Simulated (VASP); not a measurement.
# Ta (I4_1/amd) in VASP: relaxation of cell and atoms with PBEsol

Aim: the relaxation of cell and atoms of Ta with PBEsol.

Everything below comes from runs of VASP 6.6.1. Logs are shortened: lines on timing, memory, paths and dates and some standing lists are left out, and cuts for length are marked.

### 1 The cell of the first run

The structure is tetragonal, space group I4_1/amd (No. 141). Conventional cell: a = 4.799 Å, b = 4.799 Å, c = 2.639 Å, α = 90.00°, β = 90.00°, γ = 90.00°. Ta (site symmetry -4m2) has 10 Ta at 2.49 to 3.11 Å within 3.3 Å.

### 2 Relaxation of cell and atoms, PBEsol, target pressure 58 GPa, at which the enthalpy is minimised

INCAR reads:

```
SYSTEM = Ta
PREC     = Accurate       ! precision mode
ENCUT    = 600            ! plane-wave cutoff, eV
EDIFF    = 1E-6           ! SCF threshold, eV
ISMEAR   = -1             ! smearing method
SIGMA    = 0.08           ! smearing width, eV
LREAL    = .False.        ! projectors in reciprocal space
LASPH    = .True.         ! aspherical terms in the spheres
NELM     = 60             ! most SCF steps
ALGO     = Normal         ! electronic algorithm
ISIF     = 3              ! what is computed and relaxed
LWAVE    = .False.        ! write WAVECAR
LCHARG   = .False.        ! write CHGCAR
GGA      = PS             ! functional
IBRION   = 2              ! ionic algorithm
NSW      = 60             ! ionic steps
EDIFFG   = -0.005         ! ionic threshold
PSTRESS  = 580.0
```

KPOINTS reads:

```
Automatic mesh
0
Gamma
  17 17 17
  0 0 0
```

POSCAR reads:

```
Ta
1.0
   -2.3994207157      2.3994207157      1.3196813936
    2.3994207157     -2.3994207157      1.3196813936
    2.3994207157      2.3994207157     -1.3196813936
Ta
2
Direct
   -0.3750000000     -0.1250000000     -0.2500000000
    0.3750000000      0.1250000000      0.2500000000
```

Potentials or basis: VASP PAW PBE potentials, release 64 (Ta_pv).

Started as:

```console
cat potpaw_PBE.64/Ta_pv/POTCAR > POTCAR
mpirun -np 1 vasp_std > vasp.out
```

OUTCAR:

```text
SYSTEM = Ta
   PREC = Accurate
   ENCUT = 600
   EDIFF = 1E-6
   ISMEAR = -1
   LREAL = .False.
   LASPH = .True.
   NELM = 60
   ISIF = 3
   GGA = PS
   IBRION = 2
   NSW = 60
   EDIFFG = -0.005
   PSTRESS = 580.0

 ion  position               nearest neighbor table
   1  0.625  0.875  0.750-   2 2.49   2 2.49   2 2.49   2 2.49   2 3.11   2 3.11   2 3.11   2 3.11

   2  0.375  0.125  0.250-   1 2.49   1 2.49   1 2.49   1 2.49   1 3.11   1 3.11   1 3.11   1 3.11

  LATTYP: Found a body centered tetragonal cell.
 ALAT       =     4.7988414314
 C/A-ratio  =     0.5500000000

  Lattice vectors:

 A1 = (  -2.3994207157,   2.3994207157,   1.3196813936)
 A2 = (   2.3994207157,  -2.3994207157,   1.3196813936)
 A3 = (   2.3994207157,   2.3994207157,  -1.3196813936)

Analysis of symmetry for initial positions (statically):
=====================================================================
 Subroutine PRICEL returns:
 Original cell was already a primitive cell.

 Routine SETGRP: Setting up the symmetry group for a
 body centered tetragonal supercell.

 Subroutine GETGRP returns: Found 16 space group operations
 (whereof  4 operations were pure point group operations)
 out of a pool of 16 trial point group operations.

The static configuration has the point symmetry C_2h.
 The point group associated with its full space group is D_4h.

Analysis of symmetry for dynamics (positions and initial velocities):
=====================================================================
 Subroutine PRICEL returns:
 Original cell was already a primitive cell.

 Routine SETGRP: Setting up the symmetry group for a
 body centered tetragonal supercell.

 Subroutine GETGRP returns: Found 16 space group operations
 (whereof  4 operations were pure point group operations)
 out of a pool of 16 trial point group operations.

The dynamic configuration has the point symmetry C_2h.
 The point group associated with its full space group is D_4h.

 Subroutine INISYM returns: Found 16 space group operations
 (whereof  4 operations are pure point group operations),
 and found     1 'primitive' translations

----------------------------------------------------------------------------------------

                                     Primitive cell

  volume of cell :      30.3908

  direct lattice vectors                    reciprocal lattice vectors
    -2.399420716  2.399420716  1.319681394     0.000000000  0.208383631  0.378879328
     2.399420716 -2.399420716  1.319681394     0.208383631  0.000000000  0.378879328
     2.399420716  2.399420716 -1.319681394     0.208383631  0.208383631  0.000000000

  length of vectors
     3.640878812  3.640878812  3.640878812     0.432404074  0.432404074  0.294698957

  position of ions in fractional coordinates (direct lattice)
     0.625000000  0.875000000  0.750000000
     0.375000000  0.125000000  0.250000000

  ion indices of the primitive-cell ions
   primitive index   ion index
                 1           1
                 2           2

----------------------------------------------------------------------------------------

 KPOINTS: Automatic mesh

Automatic generation of k-mesh.
 Grid dimensions read from file:
 generate k-points for:   17   17   17

 Generating k-lattice:

  Cartesian coordinates                     Fractional coordinates (reciprocal lattice)
     0.000000000  0.012257861  0.022287019     0.058823529 -0.000000000  0.000000000
     0.012257861  0.000000000  0.022287019    -0.000000000  0.058823529  0.000000000
     0.012257861  0.012257861  0.000000000     0.000000000  0.000000000  0.058823529

  Length of vectors
     0.025435534  0.025435534  0.017335233

  Shift w.r.t. Gamma in fractional coordinates (k-lattice)
     0.000000000  0.000000000  0.000000000

 Subroutine IBZKPT returns following result:
 ===========================================

 Found    405 irreducible k-points:

 Following reciprocal coordinates:
            Coordinates               Weight
  0.000000  0.000000  0.000000      1.000000
  0.058824 -0.000000  0.000000      8.000000
  0.117647 -0.000000  0.000000      8.000000
  0.176471  0.000000  0.000000      8.000000
  0.235294 -0.000000  0.000000      8.000000
  0.294118  0.000000  0.000000      8.000000
[... 16 lines left out ...]
 -0.176471  0.058824 -0.000000     16.000000
 -0.117647  0.058824 -0.000000     16.000000
 [... further k-points ...]
   k-points           NKPTS =    405   k-points in BZ     NKDIM =    405   number of bands    NBANDS=     15
   number of dos      NEDOS =    301   number of ions     NIONS =      2
   total plane-waves  NPLWV =  27000
   dimension x,y,z NGX =    30 NGY =   30 NGZ =   30
   dimension x,y,z NGXF=    60 NGYF=   60 NGZF=   60
   ions per type =               2
   NGX,Y,Z   is equivalent  to a cutoff of  13.70, 13.70, 13.70 a.u.
   NGXF,Y,Z  is equivalent  to a cutoff of  27.40, 27.40, 27.40 a.u.
 SYSTEM =  Ta
   PREC   = accura    normal or accurate (medium, high low for compatibility)
   ISTART =      0    job   : 0-new  1-cont  2-samecut
   ICHARG =      2    charge: 1-file 2-atom 10-const
   ISPIN  =      1    spin polarized calculation?
   LNONCOLLINEAR =      F non collinear calculations
   LSORBIT =      F    spin-orbit coupling
   LASPH  =      T    aspherical Exc in radial PAW
   ENCUT  =  600.0 eV  44.10 Ry    6.64 a.u.   7.27  7.27  7.27*2*pi/ulx,y,z
   NELM   =     60;   NELMIN=  2; NELMDL= -5     # of ELM steps
   EDIFF  = 0.1E-05   stopping-criterion for ELM
   LREAL  =      F    real-space projection
   EDIFFG = -.5E-02   stopping-criterion for IOM
   NSW    =     60    number of steps for IOM
   IBRION =      2    ionic relax: 0-MD 1-quasi-New 2-CG
   NFREE  =      1    steps in history (QN), initial steepest desc. (CG)
   ISIF   =      3    stress and relaxation
   ISYM   =      2    0-nonsym 1-usesym 2-fastsym
   POTIM  = 0.5000    time-step for ionic-motion
   TEBEG  =    0.0;   TEEND  =   0.0 temperature during run
   PSTRESS=  580.0 pullay stress
   NELECT =      22.0000    total number of electrons
   NUPDOWN=      -1.0000    fix difference up-down
   EMIN   =  10.00;   EMAX   =-10.00  energy-range for DOS
   EFERMI =   0.00;   METHOD = LEGACY
   ISMEAR =    -1;   SIGMA  =   0.08  broadening in eV -4-tet -1-fermi 0-gaus
   EFERMI_NEDOS =   21; number of points for ismear=-14 and -15
   IALGO  =     38    algorithm
   IMIX   =      4    mixing-type and parameters
     AMIX     =   0.40;   BMIX     =  1.00
     AMIX_MAG =   1.60;   BMIX_MAG =  1.00
  volume/ion in A,a.u.               =      15.20       102.54
  Fermi-wavevector in a.u.,A,eV,Ry     =   1.469947  2.777798 29.398721  2.160745
  Thomas-Fermi vector in A             =   2.585263
   LORBIT       =      0    0 simple, 1 ext, 2 COOP (PROOUT), +10 PAW based schemes
   GGA     = PS    functional components
   LHFCALC =     F    Hartree Fock is set to
   AEXX    =    0.0000 exact exchange contribution
   IVDW    =     0    specifies the selected vdW correction
   LEPSILON=     F    determine dielectric tensor
   LRPA    =     F    only Hartree local field effects (RPA)
 conjugate gradient relaxation of ions
 non-spin polarized calculation
  energy-cutoff  :      600.00
  volume of cell :       30.39
 maximum number of plane-waves:      1034
 NGX is ok and might be reduce to    30

--------------------------------------- Ionic step        1  -------------------------------------------

 number of electron      21.9999998 magnetization

 Free energy of the ion-electron system (eV)
  ---------------------------------------------------
  ext. energy  EPLUGINS =         0.00000000
  ---------------------------------------------------
  free energy    TOTEN  =       -22.39420902 eV

  energy without entropy =      -22.35540264  energy(sigma->0) =      -22.37480583

------------------------ aborting loop because EDIFF is reached ----------------------------------------

  FORCE on cell =-STRESS in cart. coord.  units (eV):
  Direction    XX          YY          ZZ          XY          YZ          ZX
  --------------------------------------------------------------------------------------
  -------------------------------------------------------------------------------------
  Total       11.4313457     11.4313457     10.3122215     -0.0000000     -0.0000000      0.0000000
  in kB      602.6512307    602.6512307    543.6519132     -0.0000000     -0.0000000      0.0000000
  external PRESSURE =       2.9847915 kB  Pullay stress =     580.0000000 kB

 VOLUME and BASIS-vectors are now :
 -----------------------------------------------------------------------------
  energy-cutoff  :      600.00
  volume of cell :       30.39
      direct lattice vectors                 reciprocal lattice vectors
    -2.399420716  2.399420716  1.319681394     0.000000000  0.208383631  0.378879328
     2.399420716 -2.399420716  1.319681394     0.208383631  0.000000000  0.378879328
     2.399420716  2.399420716 -1.319681394     0.208383631  0.208383631  0.000000000
[... 236 lines left out ...]
  FREE ENERGIE OF THE ION-ELECTRON SYSTEM (eV)
  ---------------------------------------------------
  free  energy   TOTEN  =       -22.4143403252 eV

  energy  without entropy=      -22.3757624504  energy(sigma->0) =      -22.39505139

  enthalpy is  TOTEN    =       -11.3984126222 eV   P V=       11.0159277031

--------------------------------------- Ionic step        8  -------------------------------------------

 number of electron      21.9999999 magnetization

 Free energy of the ion-electron system (eV)
  ---------------------------------------------------
  ext. energy  EPLUGINS =         0.00000000
  ---------------------------------------------------
  free energy    TOTEN  =       -22.41458197 eV

  energy without entropy =      -22.37600970  energy(sigma->0) =      -22.39529584

 E-fermi :   7.2978     XC(G=0): -13.5441

 val. band max:        7.2896708769   @ k =  -0.1765  -0.3529   0.1765
 cond. band min:       7.3020855728   @ k =  -0.3529  -0.4706   0.3529
 fundamental gap:      0.0124146960
 Fermi energy:         7.2977725680

 k-point     1 :       0.0000    0.0000    0.0000
  band No.  band energies     occupation
      1     -27.6786      2.00000
      2     -27.6786      2.00000
      3     -25.5961      2.00000
      4     -25.5683      2.00000
      5     -25.5224      2.00000
      6     -25.5224      2.00000
      7      -1.6036      2.00000
      8       1.0596      2.00000
      9       3.8826      2.00000
     10       4.2759      2.00000
     11       5.5577      2.00000
     12      10.7790      0.00000
     13      10.7790      0.00000
     14      10.9897      0.00000
     15      10.9897      0.00000
[... 397 lines left out ...]
 k-point    24 :      -0.1176    0.0588   -0.0000
  band No.  band energies     occupation
      1     -27.6667      2.00000
      2     -27.6038      2.00000
      3     -25.7525      2.00000
      4     -25.6431      2.00000
      5     -25.5602      2.00000
      6     -25.4932      2.00000
      7      -1.2639      2.00000
      8       1.2862      2.00000
      9       4.0158      2.00000
     10       4.4491      2.00000
     11       5.6057      2.00000
     12       9.5665      0.00000
     13       9.7417      0.00000
     14      11.8848      0.00000
     15      11.9361      0.00000

 [... further k-points ...]

------------------------ aborting loop because EDIFF is reached ----------------------------------------

  FORCE on cell =-STRESS in cart. coord.  units (eV):
  Direction    XX          YY          ZZ          XY          YZ          ZX
  --------------------------------------------------------------------------------------
  -------------------------------------------------------------------------------------
  Total       11.0119339     11.0119339     11.0154804      0.0000000     -0.0000000     -0.0000000
  in kB      579.7770555    579.7770555    579.9637785      0.0000000     -0.0000000     -0.0000000
  external PRESSURE =      -0.1607035 kB  Pullay stress =     580.0000000 kB

 VOLUME and BASIS-vectors are now :
 -----------------------------------------------------------------------------
  energy-cutoff  :      600.00
  volume of cell :       30.43
      direct lattice vectors                 reciprocal lattice vectors
    -2.412996325  2.412996325  1.306591539     0.000000000  0.207211256  0.382675063
     2.412996325 -2.412996325  1.306591539     0.207211256  0.000000000  0.382675063
     2.412996325  2.412996325 -1.306591539     0.207211256  0.207211256  0.000000000

 POSITION                                       TOTAL-FORCE (eV/Angst)
 -----------------------------------------------------------------------------------
      2.41300      1.20650      0.97994        -0.000000      0.000000     -0.000000
      0.00000      1.20650      0.32665         0.000000     -0.000000      0.000000
 -----------------------------------------------------------------------------------
    total drift:                                0.000000     -0.000000      0.000000

  FREE ENERGIE OF THE ION-ELECTRON SYSTEM (eV)
  ---------------------------------------------------
  free  energy   TOTEN  =       -22.4145819702 eV

  energy  without entropy=      -22.3760097033  energy(sigma->0) =      -22.39529584

  enthalpy is  TOTEN    =       -11.3984135986 eV   P V=       11.0161683716

 reached required accuracy - stopping structural energy minimisation
```

Run time: 6.9 min. Hardware: 1 thread of Intel Xeon 6975P-C (Granite Rapids), shared host; peak memory 0.34 GiB.

Results:

| Property | Result |
| --- | --- |
| Free energy | -22.4146 eV |
| Relaxed volume | 15.22 Å³/atom |
| Relaxed cell | a = 3.654 Å, b = 3.654 Å, c = 3.654 Å, α = 97.35°, β = 97.35°, γ = 138.10° |
| Space group after relaxing (to 0.1 Å) | I4_1/amd (No. 141) |
| Energy change on relaxing (the run minimises the enthalpy) | -10.2 meV/atom |
| Ionic steps | 8 |
| Pressure after relaxing | 58.0 GPa |
| Band gap on the k mesh | zero (bands 11 and 12 overlap by 1.57 eV) |

Step by step:
```
step  energy change (eV)  largest force (eV/Å)  pressure (GPa)  volume (Å³)
   1              0.0000                0.0000           58.30        30.39
   2             -0.0449                0.0000           57.23        30.51
   3             -0.0307                0.0000           57.63        30.46
   4             -0.0314                0.0000           57.61        30.46
   5              0.0212                0.0000           59.41        30.32
   6             -0.0208                0.0000           57.98        30.43
   7             -0.0201                0.0000           57.99        30.43
   8             -0.0204                0.0000           57.98        30.43
```

Final structure:
```xyz
2
Lattice="-2.4130 2.4130 1.3066 2.4130 -2.4130 1.3066 2.4130 2.4130 -1.3066" Properties=species:S:1:pos:R:3 pbc="T T T"
Ta    2.4130    1.2065    0.9799
Ta    0.0000    1.2065    0.3266
```

Levels at points of the mesh, in eV from the Fermi level:
```
           k point  band 9  band 10  band 11  band 12  band 13  band 14
(0.00, 0.00, 0.00)   -3.42    -3.02    -1.74     3.48     3.48     3.69
```

Caveat: the cell is relaxed towards a set pressure, so the run minimises the enthalpy, not the energy; the PAW data sets were made with another functional, which shifts forces and pressure a little; spin-orbit coupling is left out, which moves the levels of the heavy elements.
